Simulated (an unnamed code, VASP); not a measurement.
**Si: VASP beside the unnamed code**

The input INCAR:

```
SYSTEM = Si
  PREC = Accurate
  ENCUT = 600
  EDIFF = 1E-6
  ISMEAR = -1
  SIGMA = 0.1
  LREAL = .FALSE.
  LASPH = .TRUE.
  NELM = 100
  ALGO = Normal
  ISIF = 3
  LWAVE = .FALSE.
  LCHARG = .FALSE.
  GGA = CA
  IBRION = 2
  NSW = 80
  EDIFFG = -0.01
```

File KPOINTS:

```
regular mesh
0
G
  12 12 12
  0 0 0
```

The input POSCAR:

```
Si
1.0
    2.5311671355      0.0000000000      0.0000000000
    0.0000000000      2.5311671355      0.0000000000
    0.0000000000      0.0000000000      2.5311671355
Si
1
Direct
    0.0000000000      0.0000000000      0.0000000000
```

Input for the unnamed code:

```yaml
crystal:
  lattice:
    - [2.5311671355, 0.0, 0.0]
    - [0.0, 2.5311671355, 0.0]
    - [0.0, 0.0, 2.5311671355]
  atoms:
    - { symbol: Si, position: [0.0, 0.0, 0.0] }
hamiltonian:
  xc: lda
  pseudopotentials:
    kind: paw
    paw:
      Si: "pseudopotentials/Si.paw"
basis:
  ecutwfc: 420
  fft_grid_basis: typed
kpoints:
  mp_grid: { grid: [12, 12, 12], shift: [0, 0, 0] }
magnetization:
  spin_polarized: false
scf:
  occupations: { method: fermi_dirac, width: 0.1 }
relax:
  max_steps: 60
  f_tol: 0.01
  cell: {}
output:
  write_density: true
  write_potential: true
  elf: true
  volumetric_format: npy
```

Alike in both runs: task relaxation of cell and atoms; functional LDA; k mesh 12 × 12 × 12; occupations fermi-dirac, width 0.1 eV; no spin polarisation.

|  | VASP | unnamed code |
| --- | --- | --- |
| version | VASP 6.6.1 | unnamed code |
| potentials or method | VASP PAW LDA potentials, release 64 (Si), cutoff 600 eV | plane waves (420 eV) with PAW, scalar-relativistic |
| valence electrons in the cell | 4 | 4 |

VASP gave:

| Item | Value |
| --- | --- |
| relaxed volume (Å³/atom) | 15.63 |
| relaxed cell length with the largest relative difference (Å) | 2.500 |

Question: What did the unnamed code give for the same quantities?

Answer: Relaxed volume (Å³/atom): 15.62; relaxed cell length with the largest relative difference (Å): 2.499.

LDA's correlation is that of Perdew and Zunger in VASP and of Perdew and Wang (1992) in the unnamed code.
